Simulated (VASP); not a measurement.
# GaP in VASP: a series of runs

The runs below take GaP through single point, with PBE.

Everything below comes from runs of VASP 6.6.1. Logs are shortened: lines on timing, memory, paths and dates and some standing lists are left out, and cuts for length are marked.

**1. The cell of the first run**

The cell holds a slab with vacuum, 6 atoms: a = 3.893 Å, b = 5.506 Å, c = 19.893 Å, α = 90.00°, β = 90.00°, γ = 90.00°.

**2. Single point, PBE**

INCAR reads:

```
SYSTEM = GaP
PREC     = Accurate       ! precision mode
ENCUT    = 520            ! plane-wave cutoff, eV
EDIFF    = 1E-7           ! SCF threshold, eV
ISMEAR   = -1             ! smearing method
SIGMA    = 0.02           ! smearing width, eV
LREAL    = .False.        ! projectors in reciprocal space
LASPH    = .True.         ! aspherical terms in the spheres
NELM     = 80             ! most SCF steps
ALGO     = Normal         ! electronic algorithm
ISIF     = 2              ! what is computed and relaxed
LWAVE    = .False.        ! write WAVECAR
LCHARG   = .False.        ! write CHGCAR
LDIPOL   = .True.       
IDIPOL   = 3            
DIPOL    = 0.5 0.5 0.500
GGA      = PE             ! functional
NBANDS   = 36             ! bands
```

KPOINTS reads:

```
Automatic mesh
0
Gamma
  8 6 1
  0 0 0
```

POSCAR reads:

```
GaP
1.0
    3.8933171696      0.0000000000      0.0000000000
    0.0000000000      5.5059819439      0.0000000000
    0.0000000000      0.0000000000     19.8933000000
Ga P
3 3
Direct
    0.2500000000      0.0887935768      0.4193597606
    0.7500000000      0.6666220410      0.5000063416
    0.2500000000      0.0887978301      0.5806352989
    0.7500000000      0.8733187776      0.3916346827
    0.2500000000      0.4091476525      0.4999952967
    0.7500000000      0.8733201220      0.6083686195
```

Potentials or basis: VASP PAW PBE potentials, release 64 (Ga_d, P).

On the command line:

```bash
> cat potpaw_PBE.64/Ga_d/POTCAR potpaw_PBE.64/P/POTCAR > POTCAR
> mpirun -np 1 vasp_std > vasp.out
```

OUTCAR:

```text
SYSTEM = GaP
   PREC = Accurate
   ENCUT = 520
   EDIFF = 1E-7
   ISMEAR = -1
   LREAL = .False.
   LASPH = .True.
   NELM = 80
   ISIF = 2
   GGA = PE

 ion  position               nearest neighbor table
   1  0.250  0.089  0.419-   4 2.35   4 2.35   5 2.38
   2  0.750  0.667  0.500-   5 2.41   5 2.41   6 2.44   4 2.44
   3  0.250  0.089  0.581-   6 2.35   6 2.35   5 2.38
   4  0.750  0.873  0.392-   1 2.35   1 2.35   2 2.44
   5  0.250  0.409  0.500-   1 2.38   3 2.38   2 2.41   2 2.41
   6  0.750  0.873  0.608-   3 2.35   3 2.35   2 2.44

  LATTYP: Found a simple orthorhombic cell.
 ALAT       =     3.8933171696
 B/A-ratio  =     1.4142135624
 C/A-ratio  =     5.1096016927

  Lattice vectors:

 A1 = (   3.8933171696,   0.0000000000,   0.0000000000)
 A2 = (   0.0000000000,   5.5059819439,   0.0000000000)
 A3 = (   0.0000000000,   0.0000000000,  19.8933000000)

Analysis of symmetry for initial positions (statically):
=====================================================================
 Subroutine PRICEL returns:
 Original cell was already a primitive cell.

 Routine SETGRP: Setting up the symmetry group for a
 simple orthorhombic supercell.

 Subroutine GETGRP returns: Found  2 space group operations
 (whereof  1 operations were pure point group operations)
 out of a pool of  8 trial point group operations.

The static configuration has the point symmetry C_1 .
 The point group associated with its full space group is C_1h.

Analysis of symmetry for dynamics (positions and initial velocities):
=====================================================================
 Subroutine PRICEL returns:
 Original cell was already a primitive cell.

 Routine SETGRP: Setting up the symmetry group for a
 simple orthorhombic supercell.

 Subroutine GETGRP returns: Found  2 space group operations
 (whereof  1 operations were pure point group operations)
 out of a pool of  8 trial point group operations.

The dynamic configuration has the point symmetry C_1 .
 The point group associated with its full space group is C_1h.

 Subroutine INISYM returns: Found  2 space group operations
 (whereof  1 operations are pure point group operations),
 and found     1 'primitive' translations

----------------------------------------------------------------------------------------

                                     Primitive cell

  volume of cell :     426.4434

  direct lattice vectors                    reciprocal lattice vectors
     3.893317170  0.000000000  0.000000000     0.256850381  0.000000000  0.000000000
     0.000000000  5.505981944  0.000000000     0.000000000  0.181620646  0.000000000
     0.000000000  0.000000000 19.893300000     0.000000000  0.000000000  0.050268181

  length of vectors
     3.893317170  5.505981944 19.893300000     0.256850381  0.181620646  0.050268181

  position of ions in fractional coordinates (direct lattice)
     0.250000000  0.088793577  0.419359761
     0.750000000  0.666622041  0.500006342
     0.250000000  0.088797830  0.580635299
     0.750000000  0.873318778  0.391634683
     0.250000000  0.409147653  0.499995297
     0.750000000  0.873320122  0.608368619

  ion indices of the primitive-cell ions
   primitive index   ion index
                 1           1
                 2           2
                 3           3
                 4           4
                 5           5
                 6           6

----------------------------------------------------------------------------------------

 KPOINTS: Automatic mesh

Automatic generation of k-mesh.
 Grid dimensions read from file:
 generate k-points for:    8    6    1

 Generating k-lattice:

  Cartesian coordinates                     Fractional coordinates (reciprocal lattice)
     0.032106298  0.000000000  0.000000000     0.125000000  0.000000000  0.000000000
     0.000000000  0.030270108  0.000000000     0.000000000  0.166666667  0.000000000
     0.000000000  0.000000000  0.050268181     0.000000000  0.000000000  1.000000000

  Length of vectors
     0.032106298  0.030270108  0.050268181

  Shift w.r.t. Gamma in fractional coordinates (k-lattice)
     0.000000000  0.000000000  0.000000000

 Subroutine IBZKPT returns following result:
 ===========================================

 Found     20 irreducible k-points:

 Following reciprocal coordinates:
            Coordinates               Weight
  0.000000  0.000000  0.000000      1.000000
  0.125000  0.000000  0.000000      2.000000
  0.250000  0.000000  0.000000      2.000000
  0.375000  0.000000  0.000000      2.000000
  0.500000  0.000000  0.000000      1.000000
  0.000000  0.166667  0.000000      2.000000
[... 12 lines left out ...]
  0.375000  0.500000  0.000000      2.000000
  0.500000  0.500000  0.000000      1.000000
   k-points           NKPTS =     20   k-points in BZ     NKDIM =     20   number of bands    NBANDS=     36
   number of dos      NEDOS =    301   number of ions     NIONS =      6
   total plane-waves  NPLWV = 189000
   dimension x,y,z NGX =    30 NGY =   42 NGZ =  150
   dimension x,y,z NGXF=    60 NGYF=   84 NGZF=  300
   ions per type =               3   3
   NGX,Y,Z   is equivalent  to a cutoff of  12.81, 12.68, 12.54 a.u.
   NGXF,Y,Z  is equivalent  to a cutoff of  25.62, 25.36, 25.07 a.u.
 SYSTEM =  GaP
   PREC   = accura    normal or accurate (medium, high low for compatibility)
   ISTART =      0    job   : 0-new  1-cont  2-samecut
   ICHARG =      2    charge: 1-file 2-atom 10-const
   ISPIN  =      1    spin polarized calculation?
   LNONCOLLINEAR =      F non collinear calculations
   LSORBIT =      F    spin-orbit coupling
   LASPH  =      T    aspherical Exc in radial PAW
   ENCUT  =  520.0 eV  38.22 Ry    6.18 a.u.   7.24 10.24 36.99*2*pi/ulx,y,z
   NELM   =     80;   NELMIN=  2; NELMDL= -5     # of ELM steps
   EDIFF  = 0.1E-06   stopping-criterion for ELM
   LREAL  =      F    real-space projection
   EDIFFG = 0.1E-05   stopping-criterion for IOM
   NSW    =      0    number of steps for IOM
   IBRION =     -1    ionic relax: 0-MD 1-quasi-New 2-CG
   NFREE  =      0    steps in history (QN), initial steepest desc. (CG)
   ISIF   =      2    stress and relaxation
   ISYM   =      2    0-nonsym 1-usesym 2-fastsym
   POTIM  = 0.5000    time-step for ionic-motion
   TEBEG  =    0.0;   TEEND  =   0.0 temperature during run
   PSTRESS=    0.0 pullay stress
   NELECT =      54.0000    total number of electrons
   NUPDOWN=      -1.0000    fix difference up-down
   EMIN   =  10.00;   EMAX   =-10.00  energy-range for DOS
   EFERMI =   0.00;   METHOD = LEGACY
   ISMEAR =    -1;   SIGMA  =   0.02  broadening in eV -4-tet -1-fermi 0-gaus
   EFERMI_NEDOS =   21; number of points for ismear=-14 and -15
   IALGO  =     38    algorithm
   IMIX   =      4    mixing-type and parameters
     AMIX     =   0.40;   BMIX     =  1.00
     AMIX_MAG =   1.60;   BMIX_MAG =  1.00
  volume/ion in A,a.u.               =      71.07       479.63
  Fermi-wavevector in a.u.,A,eV,Ry     =   0.822089  1.553523  9.195235  0.675831
  Thomas-Fermi vector in A             =   1.933363
   LORBIT       =      0    0 simple, 1 ext, 2 COOP (PROOUT), +10 PAW based schemes
   GGA     = PE    functional components
   LHFCALC =     F    Hartree Fock is set to
   AEXX    =    0.0000 exact exchange contribution
   IVDW    =     0    specifies the selected vdW correction
   LEPSILON=     F    determine dielectric tensor
   LRPA    =     F    only Hartree local field effects (RPA)
 non-spin polarized calculation
  energy-cutoff  :      520.00
  volume of cell :      426.44
 maximum number of plane-waves:     11516
 NGX is ok and might be reduce to    30
   NGX = 15   NGY = 21   NGZ = 73

 dipolmoment           0.000000      0.000000      0.000000 electrons x Angstroem

 number of electron      53.9999996 magnetization

 dipolmoment           0.000000      0.000000     -0.000013 electrons x Angstroem

 Free energy of the ion-electron system (eV)
  ---------------------------------------------------
  ext. energy  EPLUGINS =         0.00000000
  ---------------------------------------------------
  free energy    TOTEN  =       -25.26239806 eV

  energy without entropy =      -25.26239799  energy(sigma->0) =      -25.26239802

 E-fermi :  -2.3336     XC(G=0):  -3.5830

 val. band max:       -2.5865448566   @ k =   0.0000   0.0000   0.0000
 cond. band min:      -2.0806028647   @ k =   0.5000   0.0000   0.0000
 fundamental gap:      0.5059419918
 Fermi energy:        -2.3335670790

 k-point     1 :       0.0000    0.0000    0.0000
  band No.  band energies     occupation
      1     -17.2234      2.00000
      2     -17.1819      2.00000
      3     -17.1604      2.00000
      4     -17.0831      2.00000
      5     -17.0737      2.00000
      6     -17.0577      2.00000
[... 28 lines left out ...]
     35       2.2916      0.00000
     36       2.7107      0.00000

 k-point     2 :       0.1250    0.0000    0.0000
  band No.  band energies     occupation
      1     -17.2211      2.00000
      2     -17.1778      2.00000
      3     -17.1595      2.00000
      4     -17.0834      2.00000
      5     -17.0768      2.00000
      6     -17.0630      2.00000
[... 28 lines left out ...]
     35       2.2807      0.00000
     36       2.8301      0.00000

 k-point     3 :       0.2500    0.0000    0.0000
  band No.  band energies     occupation
      1     -17.2165      2.00000
      2     -17.1681      2.00000
      3     -17.1566      2.00000
      4     -17.0854      2.00000
      5     -17.0851      2.00000
      6     -17.0744      2.00000
[... 28 lines left out ...]
     35       2.9748      0.00000
     36       3.2555      0.00000
[... 586 lines left out ...]
 k-point    19 :       0.3750    0.5000    0.0000
  band No.  band energies     occupation
      1     -17.2081      2.00000
      2     -17.1583      2.00000
      3     -17.1514      2.00000
      4     -17.0968      2.00000
      5     -17.0922      2.00000
      6     -17.0774      2.00000
[... 28 lines left out ...]
     35       3.4230      0.00000
     36       3.7538      0.00000

 k-point    20 :       0.5000    0.5000    0.0000
  band No.  band energies     occupation
      1     -17.2046      2.00000
      2     -17.1534      2.00000
      3     -17.1491      2.00000
      4     -17.1019      2.00000
      5     -17.0975      2.00000
      6     -17.0780      2.00000
[... 28 lines left out ...]
     35       3.0539      0.00000
     36       4.2198      0.00000

------------------------ aborting loop because EDIFF is reached ----------------------------------------

 vacuum level on the upper side and lower side of the slab       (xc-potential included)        -0.055        -0.055

  FORCE on cell =-STRESS in cart. coord.  units (eV):
  Direction    XX          YY          ZZ          XY          YZ          ZX
  --------------------------------------------------------------------------------------
  -------------------------------------------------------------------------------------
  Total       -2.4200565     -1.5801199     -0.0199040      0.0000000      0.0009813      0.0000000
  in kB       -9.0923197     -5.9366196     -0.0747805      0.0000000      0.0036866      0.0000000
  external PRESSURE =      -5.0345733 kB  Pullay stress =       0.0000000 kB

 VOLUME and BASIS-vectors are now :
 -----------------------------------------------------------------------------
  energy-cutoff  :      520.00
  volume of cell :      426.44
      direct lattice vectors                 reciprocal lattice vectors
     3.893317170  0.000000000  0.000000000     0.256850381  0.000000000  0.000000000
     0.000000000  5.505981944  0.000000000     0.000000000  0.181620646  0.000000000
     0.000000000  0.000000000 19.893300000     0.000000000  0.000000000  0.050268181

 POSITION                                       TOTAL-FORCE (eV/Angst)
 -----------------------------------------------------------------------------------
      0.97333      0.48890      8.34245         0.000000     -0.013310     -0.005446
      2.91999      3.67041      9.94678         0.000000      0.005670     -0.000724
      0.97333      0.48892     11.55075         0.000000     -0.013374      0.005426
      2.91999      4.80848      7.79091         0.000000      0.008145      0.005644
      0.97333      2.25276      9.94656         0.000000      0.004225      0.000418
      2.91999      4.80848     12.10246         0.000000      0.008644     -0.005318
 -----------------------------------------------------------------------------------
    total drift:                                0.000000     -0.000137     -0.000001

  FREE ENERGIE OF THE ION-ELECTRON SYSTEM (eV)
  ---------------------------------------------------
  free  energy   TOTEN  =       -25.2623980603 eV

  energy  without entropy=      -25.2623979872  energy(sigma->0) =      -25.26239802

 vacuum level on the upper side and lower side of the slab         2.789         2.789
```

Wall time 13 min (1 thread of Intel Xeon Platinum 8488C (Sapphire Rapids), shared host); peak memory 0.59 GiB.

What came out:

| Item | Value |
| --- | --- |
| Free energy | -25.2624 eV |
| Largest force | 0.014 eV/Å |
| Band gap on the k mesh | 0.51 eV (least direct gap 0.92 eV) |

Forces in eV/Å, atoms in the order of the input:
```
Ga   0.000 -0.013 -0.005
Ga   0.000  0.006 -0.001
Ga   0.000 -0.013  0.005
P    0.000  0.008  0.006
P    0.000  0.004  0.000
P    0.000  0.009 -0.005
```

Levels at points of the mesh, in eV from the valence-band top:
```csv
k point,band 25,band 26,band 27,band 28,band 29,band 30
"(0.00, 0.00, 0.00)",-0.77,-0.70,0.00,1.70,1.93,2.95
"(0.50, 0.00, 0.00)",-1.41,-1.27,-0.41,0.51,2.12,3.13
"(0.00, 0.50, 0.00)",-0.88,-0.79,-0.22,1.19,2.22,2.76
"(0.50, 0.50, 0.00)",-1.85,-0.54,-0.36,1.12,3.10,3.28
```

Caveat: semilocal functionals underestimate gaps, and a narrow one can read as zero.

**3. Single point, PBE**

INCAR reads:

```
ALGO = Normal ; DIPOL = 0.5 0.5 0.500
EDIFF = 1E-7 ; ENCUT = 520
GGA = PE ; IDIPOL = 3
ISIF = 2 ; ISMEAR = -1
LASPH = T ; LCHARG = F
LDIPOL = T ; LREAL = F
LWAVE = F ; NBANDS = 36
NELM = 100 ; PREC = Accurate
SIGMA = 0.02
```

KPOINTS reads:

```
k-points
0
Gamma
  8 6 1
```

POSCAR is that of step 2.

Potentials or basis: VASP PAW PBE potentials, release 64 (Ga_d, P).

On the command line:

```bash
> cat potpaw_PBE.64/Ga_d/POTCAR potpaw_PBE.64/P/POTCAR > POTCAR
> mpirun -np 1 vasp_std > vasp.out
```

Wall time 16 min (1 thread of Intel Xeon Platinum 8488C (Sapphire Rapids), shared host); peak memory 0.59 GiB.

It converged, with:

```yaml
Free_energy: -25.2624 eV
Largest_force: 0.014 eV/Å
Band_gap_on_the_k_mesh: 0.51 eV (least direct gap 0.92 eV)
```

Forces in eV/Å, atoms in the order of the input:
```
Ga   0.000 -0.013 -0.005
Ga   0.000  0.006 -0.001
Ga   0.000 -0.013  0.005
P    0.000  0.008  0.006
P    0.000  0.004  0.000
P    0.000  0.009 -0.005
```

Levels at points of the mesh, in eV from the valence-band top:
```
           k point  band 23  band 24  band 25  band 26  band 27  band 28  band 29  band 30  band 31  band 32
(0.00, 0.00, 0.00)    -1.95    -0.83    -0.77    -0.70     0.00     1.70     1.93     2.95     3.11     3.96
(0.50, 0.00, 0.00)    -1.89    -1.83    -1.41    -1.27    -0.41     0.51     2.12     3.13     3.19     3.72
(0.00, 0.50, 0.00)    -1.20    -1.05    -0.88    -0.79    -0.22     1.19     2.22     2.76     3.69     3.77
(0.50, 0.50, 0.00)    -2.42    -2.27    -1.85    -0.54    -0.36     1.12     3.10     3.28     3.50     3.80
```

Caveat: semilocal functionals underestimate gaps, and a narrow one can read as zero.

**4. Single point, PBE**

INCAR reads:

```
PREC = Accurate ; ENCUT = 520
EDIFF = 1E-7 ; ISMEAR = -1
SIGMA = 0.02 ; LREAL = False
LASPH = True ; NELM = 100
ALGO = Normal ; ISIF = 2
LWAVE = False ; LCHARG = False
LDIPOL = True ; IDIPOL = 3
DIPOL = 0.5 0.5 0.500 ; GGA = PE
NBANDS = 36 ; EFIELD = -0.1
```

KPOINTS reads:

```
Automatic mesh
0
Gamma
  8 6 1
```

POSCAR is that of step 3.

On the command line:

```bash
> cat potpaw_PBE.64/Ga_d/POTCAR potpaw_PBE.64/P/POTCAR > POTCAR
> mpirun -np 1 vasp_std > vasp.out
```

Wall time 14 min (1 thread of Intel Xeon Platinum 8488C (Sapphire Rapids), shared host); peak memory 0.59 GiB.

It converged, with:

| Property | Result |
| --- | --- |
| Free energy | -25.2660 eV |
| Largest force | 0.030 eV/Å |
| Band gap on the k mesh | 0.51 eV (least direct gap 0.92 eV) |

Forces in eV/Å, atoms in the order of the input:
```
Ga   0.000 -0.004  0.008
Ga   0.000  0.006  0.022
Ga   0.000 -0.023  0.019
P    0.000  0.011 -0.013
P    0.000  0.004 -0.013
P    0.000  0.006 -0.023
```

Levels at points of the mesh, in eV from the valence-band top:
| k point | band 23 | band 24 | band 25 | band 26 | band 27 | band 28 | band 29 | band 30 | band 31 | band 32 |
| --- | --- | --- | --- | --- | --- | --- | --- | --- | --- | --- |
| (0.00, 0.00, 0.00) | -1.95 | -0.83 | -0.77 | -0.70 | 0.00 | 1.70 | 1.93 | 2.95 | 3.11 | 3.96 |
| (0.50, 0.00, 0.00) | -1.89 | -1.83 | -1.41 | -1.27 | -0.41 | 0.51 | 2.11 | 3.13 | 3.19 | 3.72 |
| (0.00, 0.50, 0.00) | -1.20 | -1.05 | -0.88 | -0.79 | -0.22 | 1.19 | 2.22 | 2.76 | 3.68 | 3.77 |
| (0.50, 0.50, 0.00) | -2.42 | -2.27 | -1.85 | -0.54 | -0.36 | 1.12 | 3.10 | 3.28 | 3.50 | 3.80 |

Caveat: semilocal functionals underestimate gaps, and a narrow one can read as zero.
